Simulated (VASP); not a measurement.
# GeTe4As2Au (I-42m) in VASP: single point with PBE+U

Aim: the single point of GeTe4As2Au with PBE+U.

Program: VASP 6.6.1. These are calculated values, not measurements. Logs are shortened: lines on timing, memory, paths and dates and some standing lists are left out, and cuts for length are marked.

### Step 1. The cell of the first run

The structure is tetragonal, space group I-42m (No. 121). Conventional cell: a = 8.024 Å, b = 8.024 Å, c = 6.787 Å, α = 90.00°, β = 90.00°, γ = 90.00°. As (site symmetry 222) has 8 Te at 3.33 to 3.50 Å and 2 As at 3.39 Å and 2 Au at 4.01 Å and 2 Ge at 4.01 Å within 4.4 Å. Within 3.6 Å of Au (site symmetry -42m) lie 4 Te at 2.73 Å and 2 Ge at 3.39 Å. Within 3.4 Å of Ge (site symmetry -42m) lie 4 Te at 2.51 Å and 2 Au at 3.39 Å. Te (site symmetry m) has 1 Ge at 2.51 Å and 1 Au at 2.73 Å and 4 As at 3.33 to 3.50 Å within 3.5 Å.

### Step 2. Single point, PBE+U

Input file INCAR:

```
SYSTEM = GeTe4As2Au
PREC     = Accurate       ! precision mode
ENCUT    = 520            ! plane-wave cutoff, eV
EDIFF    = 1E-6           ! SCF threshold, eV
ISMEAR   = -1             ! smearing method
SIGMA    = 0.1            ! smearing width, eV
LREAL    = .FALSE.        ! projectors in reciprocal space
LASPH    = .TRUE.         ! aspherical terms in the spheres
NELM     = 150            ! most SCF steps
ALGO     = Normal         ! electronic algorithm
ISIF     = 2              ! what is computed and relaxed
LWAVE    = .FALSE.        ! write WAVECAR
LCHARG   = .FALSE.        ! write CHGCAR
LMAXMIX  = 4              ! l up to which the mixer works
LDAU     = .TRUE.         ! DFT+U
LDAUTYPE = 2            
LDAUL    = -1 2 -1 -1     ! shell
LDAUU    = 0 1.37 0 0     ! U, eV
LDAUJ    = 0 0 0 0      
LDAUPRINT= 1            
GGA      = PE             ! functional
NBANDS   = 40             ! bands
```

Input file KPOINTS:

```
regular mesh
0
G
  7 7 7
  0 0 0
```

Input file POSCAR:

```
GeTe4As2Au
1.0
   -4.0119600000      4.0119600000      3.3932990000
    4.0119600000     -4.0119600000      3.3932990000
    4.0119600000      4.0119600000     -3.3932990000
As Au Ge Te
2 1 1 4
Direct
    0.5000000000      0.0000000000      0.5000000000
    0.0000000000      0.5000000000      0.5000000000
    0.5000000000      0.5000000000      0.0000000000
    0.0000000000      0.0000000000      0.0000000000
    0.4011300000      0.4011300000      0.3514800000
    0.5988700000      0.9503500000      0.0000000000
    0.0496500000      0.0496500000      0.6485200000
    0.9503500000      0.5988700000      0.0000000000
```

Potentials or basis: VASP PAW PBE potentials, release 64 (As, Au, Ge_d, Te).

Run with:

```bash
> cat potpaw_PBE.64/As/POTCAR potpaw_PBE.64/Au/POTCAR potpaw_PBE.64/Ge_d/POTCAR potpaw_PBE.64/Te/POTCAR > POTCAR
> mpirun -np 1 vasp_std > vasp.out
```

OUTCAR:

```text
SYSTEM = GeTe4As2Au
   PREC = Accurate
   ENCUT = 520
   EDIFF = 1E-6
   ISMEAR = -1
   LREAL = .FALSE.
   LASPH = .TRUE.
   NELM = 150
   ISIF = 2
   GGA = PE

 ion  position               nearest neighbor table
   1  0.500  0.000  0.500-
   2  0.000  0.500  0.500-
   3  0.500  0.500  0.000-   5 2.73   6 2.73   7 2.73   8 2.73
   4  0.000  0.000  0.000-   5 2.51   6 2.51   7 2.51   8 2.51
   5  0.401  0.401  0.351-   4 2.51   3 2.73
   6  0.599  0.950  0.000-   4 2.51   3 2.73
   7  0.050  0.050  0.649-   4 2.51   3 2.73
   8  0.950  0.599  0.000-   4 2.51   3 2.73

  LATTYP: Found a body centered tetragonal cell.
 ALAT       =     8.0239200000
 C/A-ratio  =     0.8457958205

  Lattice vectors:

 A1 = (  -4.0119600000,   4.0119600000,   3.3932990000)
 A2 = (   4.0119600000,  -4.0119600000,   3.3932990000)
 A3 = (   4.0119600000,   4.0119600000,  -3.3932990000)

Analysis of symmetry for initial positions (statically):
=====================================================================
 Subroutine PRICEL returns:
 Original cell was already a primitive cell.

 Routine SETGRP: Setting up the symmetry group for a
 body centered tetragonal supercell.

 Subroutine GETGRP returns: Found  8 space group operations
 (whereof  8 operations were pure point group operations)
 out of a pool of 16 trial point group operations.

The static configuration has the point symmetry D_2d.

Analysis of symmetry for dynamics (positions and initial velocities):
=====================================================================
 Subroutine PRICEL returns:
 Original cell was already a primitive cell.

 Routine SETGRP: Setting up the symmetry group for a
 body centered tetragonal supercell.

 Subroutine GETGRP returns: Found  8 space group operations
 (whereof  8 operations were pure point group operations)
 out of a pool of 16 trial point group operations.

The dynamic configuration has the point symmetry D_2d.

 Subroutine INISYM returns: Found  8 space group operations
 (whereof  8 operations are pure point group operations),
 and found     1 'primitive' translations

----------------------------------------------------------------------------------------

                                     Primitive cell

  volume of cell :     218.4718

  direct lattice vectors                    reciprocal lattice vectors
    -4.011960000  4.011960000  3.393299000     0.000000000  0.124627364  0.147349232
     4.011960000 -4.011960000  3.393299000     0.124627364  0.000000000  0.147349232
     4.011960000  4.011960000 -3.393299000     0.124627364  0.124627364  0.000000000

  length of vectors
     6.611060746  6.611060746  6.611060746     0.192986466  0.192986466  0.176249709

  position of ions in fractional coordinates (direct lattice)
     0.500000000  0.000000000  0.500000000
     0.000000000  0.500000000  0.500000000
     0.500000000  0.500000000  0.000000000
     0.000000000  0.000000000  0.000000000
     0.401130000  0.401130000  0.351480000
     0.598870000  0.950350000  0.000000000
     0.049650000  0.049650000  0.648520000
     0.950350000  0.598870000  0.000000000

  ion indices of the primitive-cell ions
   primitive index   ion index
                 1           1
                 2           2
                 3           3
                 4           4
                 5           5
                 6           6
                 7           7
                 8           8

----------------------------------------------------------------------------------------

 KPOINTS: regular mesh

Automatic generation of k-mesh.
 Grid dimensions read from file:
[... 60 lines left out ...]
   LNONCOLLINEAR =      F non collinear calculations
   LSORBIT =      F    spin-orbit coupling
   LASPH  =      T    aspherical Exc in radial PAW
   ENCUT  =  520.0 eV  38.22 Ry    6.18 a.u.  12.29 12.29 12.29*2*pi/ulx,y,z
   NELM   =    150;   NELMIN=  2; NELMDL= -5     # of ELM steps
   EDIFF  = 0.1E-05   stopping-criterion for ELM
   LREAL  =      F    real-space projection
   EDIFFG = 0.1E-04   stopping-criterion for IOM
   NSW    =      0    number of steps for IOM
   IBRION =     -1    ionic relax: 0-MD 1-quasi-New 2-CG
   NFREE  =      0    steps in history (QN), initial steepest desc. (CG)
   ISIF   =      2    stress and relaxation
   ISYM   =      2    0-nonsym 1-usesym 2-fastsym
   POTIM  = 0.5000    time-step for ionic-motion
   TEBEG  =    0.0;   TEEND  =   0.0 temperature during run
   PSTRESS=    0.0 pullay stress
   NELECT =      59.0000    total number of electrons
   NUPDOWN=      -1.0000    fix difference up-down
   EMIN   =  10.00;   EMAX   =-10.00  energy-range for DOS
   EFERMI =   0.00;   METHOD = LEGACY
   ISMEAR =    -1;   SIGMA  =   0.10  broadening in eV -4-tet -1-fermi 0-gaus
   EFERMI_NEDOS =   21; number of points for ismear=-14 and -15
   IALGO  =     38    algorithm
   IMIX   =      4    mixing-type and parameters
     AMIX     =   0.40;   BMIX     =  1.00
     AMIX_MAG =   1.60;   BMIX_MAG =  1.00
  volume/ion in A,a.u.               =      27.31       184.29
  Fermi-wavevector in a.u.,A,eV,Ry     =   1.058182  1.999674 15.235114  1.119749
  Thomas-Fermi vector in A             =   2.193482
   LORBIT       =      0    0 simple, 1 ext, 2 COOP (PROOUT), +10 PAW based schemes
 LDA+U is selected, type is set to LDAUTYPE =  2
   angular momentum for each species LDAUL =    -1    2   -1   -1
   U (eV)           for each species LDAUU =   0.0  1.4  0.0  0.0
   J (eV)           for each species LDAUJ =   0.0  0.0  0.0  0.0
   GGA     = PE    functional components
   LHFCALC =     F    Hartree Fock is set to
   AEXX    =    0.0000 exact exchange contribution
   IVDW    =     0    specifies the selected vdW correction
   LEPSILON=     F    determine dielectric tensor
   LRPA    =     F    only Hartree local field effects (RPA)
 non-spin polarized calculation
  energy-cutoff  :      520.00
  volume of cell :      218.47
 maximum number of plane-waves:      5969
 NGX is ok and might be reduce to    50

atom =   3  type =  2  l = 2

 onsite density matrix

spin component  1

  0.8937  0.0000  0.0000 -0.0000  0.0000
  0.0000  0.8763  0.0000  0.0000 -0.0000
  0.0000  0.0000  0.8977  0.0000 -0.0000
 -0.0000  0.0000  0.0000  0.8763  0.0000
  0.0000 -0.0000 -0.0000  0.0000  0.9010

spin component  2

  0.8937  0.0000  0.0000 -0.0000  0.0000
  0.0000  0.8763  0.0000  0.0000 -0.0000
  0.0000  0.0000  0.8977  0.0000 -0.0000
 -0.0000  0.0000  0.0000  0.8763  0.0000
  0.0000 -0.0000 -0.0000  0.0000  0.9010

 occupancies and eigenvectors

  o =  0.8763  v =  0.0000 -0.2907  0.0000  0.9568 -0.0000  0.0000  0.0000  0.0000  0.0000  0.0000      0.0000  0.0000  0.0000  0.0000  0.0000  0.0000  0.0000  0.0000  0.0000  0.0000
  o =  0.8763  v =  0.0000  0.0000  0.0000  0.0000  0.0000  0.0000 -0.2907  0.0000  0.9568 -0.0000      0.0000  0.0000  0.0000  0.0000  0.0000  0.0000  0.0000  0.0000  0.0000  0.0000
  o =  0.8763  v =  0.0000 -0.9568  0.0000 -0.2907 -0.0000  0.0000  0.0000  0.0000  0.0000  0.0000      0.0000  0.0000  0.0000  0.0000  0.0000  0.0000  0.0000  0.0000  0.0000  0.0000
  o =  0.8763  v =  0.0000  0.0000  0.0000  0.0000  0.0000  0.0000 -0.9568  0.0000 -0.2907 -0.0000      0.0000  0.0000  0.0000  0.0000  0.0000  0.0000  0.0000  0.0000  0.0000  0.0000
  o =  0.8937  v =  0.0000  0.0000  0.0000  0.0000  0.0000  1.0000  0.0000  0.0000  0.0000  0.0000      0.0000  0.0000  0.0000  0.0000  0.0000  0.0000  0.0000  0.0000  0.0000  0.0000
  o =  0.8937  v =  1.0000  0.0000  0.0000  0.0000  0.0000  0.0000  0.0000  0.0000  0.0000  0.0000      0.0000  0.0000  0.0000  0.0000  0.0000  0.0000  0.0000  0.0000  0.0000  0.0000
  o =  0.8977  v =  0.0000 -0.0000 -1.0000  0.0000 -0.0000  0.0000  0.0000  0.0000  0.0000  0.0000      0.0000  0.0000  0.0000  0.0000  0.0000  0.0000  0.0000  0.0000  0.0000  0.0000
  o =  0.8977  v =  0.0000  0.0000  0.0000  0.0000  0.0000  0.0000 -0.0000 -1.0000  0.0000 -0.0000      0.0000  0.0000  0.0000  0.0000  0.0000  0.0000  0.0000  0.0000  0.0000  0.0000
  o =  0.9010  v =  0.0000  0.0000  0.0000  0.0000  0.0000  0.0000 -0.0000 -0.0000  0.0000  1.0000      0.0000  0.0000  0.0000  0.0000  0.0000  0.0000  0.0000  0.0000  0.0000  0.0000
  o =  0.9010  v =  0.0000 -0.0000 -0.0000  0.0000  1.0000  0.0000  0.0000  0.0000  0.0000  0.0000      0.0000  0.0000  0.0000  0.0000  0.0000  0.0000  0.0000  0.0000  0.0000  0.0000

 number of electron      59.0000015 magnetization

 Free energy of the ion-electron system (eV)
  ---------------------------------------------------
  ext. energy  EPLUGINS =         0.00000000
  ---------------------------------------------------
  free energy    TOTEN  =       -25.92099440 eV

  energy without entropy =      -25.74104928  energy(sigma->0) =      -25.83102184

 E-fermi :   5.8437     XC(G=0):  -9.7435

 val. band max:        5.8240921375   @ k =  -0.1429   0.4286   0.1429
 cond. band min:       5.8462265750   @ k =   0.4286   0.2857   0.1429
 fundamental gap:      0.0221344375
 Fermi energy:         5.8436673565

 k-point     1 :       0.0000    0.0000    0.0000
  band No.  band energies     occupation
      1     -19.3485      2.00000
      2     -19.3485      2.00000
      3     -19.3264      2.00000
      4     -19.3213      2.00000
      5     -19.2982      2.00000
      6      -7.6935      2.00000
[... 1021 lines left out ...]
     39      10.1251      0.00000
     40      11.4351      0.00000

 [... further k-points ...]

------------------------ aborting loop because EDIFF is reached ----------------------------------------

  FORCE on cell =-STRESS in cart. coord.  units (eV):
  Direction    XX          YY          ZZ          XY          YZ          ZX
  --------------------------------------------------------------------------------------
  -------------------------------------------------------------------------------------
  Total        1.7735058      1.7735058      3.5421249      0.0000000      0.0000000      0.0000000
  in kB       13.0061238     13.0061238     25.9764109      0.0000000      0.0000000      0.0000000
  external PRESSURE =      17.3295528 kB  Pullay stress =       0.0000000 kB

 VOLUME and BASIS-vectors are now :
 -----------------------------------------------------------------------------
  energy-cutoff  :      520.00
  volume of cell :      218.47
      direct lattice vectors                 reciprocal lattice vectors
    -4.011960000  4.011960000  3.393299000     0.000000000  0.124627364  0.147349232
     4.011960000 -4.011960000  3.393299000     0.124627364  0.000000000  0.147349232
     4.011960000  4.011960000 -3.393299000     0.124627364  0.124627364  0.000000000

 POSITION                                       TOTAL-FORCE (eV/Angst)
 -----------------------------------------------------------------------------------
      0.00000      4.01196      0.00000         0.000000      0.000000     -0.000000
      4.01196      0.00000      0.00000         0.000000      0.000000     -0.000000
      0.00000      0.00000      3.39330        -0.000000      0.000000     -0.000000
      0.00000      0.00000      0.00000         0.000000      0.000000     -0.000000
      1.41012      1.41012      1.52963         1.017121      1.017121      0.487167
      1.41012     -1.41012      5.25697         1.017121     -1.017121     -0.487167
      2.60184      2.60184     -1.86367        -1.017121     -1.017121      0.487167
     -1.41012      1.41012      5.25697        -1.017121      1.017121     -0.487167
 -----------------------------------------------------------------------------------
    total drift:                                0.000004      0.000004      0.000005

  FREE ENERGIE OF THE ION-ELECTRON SYSTEM (eV)
  ---------------------------------------------------
  free  energy   TOTEN  =       -25.9209944031 eV

  energy  without entropy=      -25.7410492817  energy(sigma->0) =      -25.83102184
```

Run time: 7.2 min. Hardware: 1 thread of Intel Xeon 8481C, shared host; peak memory 0.59 GiB.

What came out:

```yaml
Free_energy: -25.9210 eV
Pressure: 1.7 GPa
Largest_force: 1.519 eV/Å
Band_gap_on_the_k_mesh: zero (an odd number of electrons rules out a gap without spin polarisation)
```

Forces on the atoms (eV/Å):
```
As   0.000  0.000  0.000
As   0.000  0.000  0.000
Au   0.000  0.000  0.000
Ge   0.000  0.000  0.000
Te   1.017  1.017  0.487
Te   1.017 -1.017 -0.487
Te  -1.017 -1.017  0.487
Te  -1.017  1.017 -0.487
```

Eigenvalues of the final occupation matrices:
```csv
site,spin,trace,eigenvalues
site 3 d,1,4.45,0.88 0.88 0.89 0.90 0.90
site 3 d,2,4.45,0.88 0.88 0.89 0.90 0.90
```

Caveat: spin-orbit coupling is left out, which moves the levels of the heavy elements; an odd number of electrons without spin polarisation forces a metal; a magnetic or distorted state may lie lower; U without spin polarisation on a metal has little footing; the U is typed as a test and isn't derived for this compound.

The gap in the log of VASP goes by the Fermi energy; the results here count the filled bands.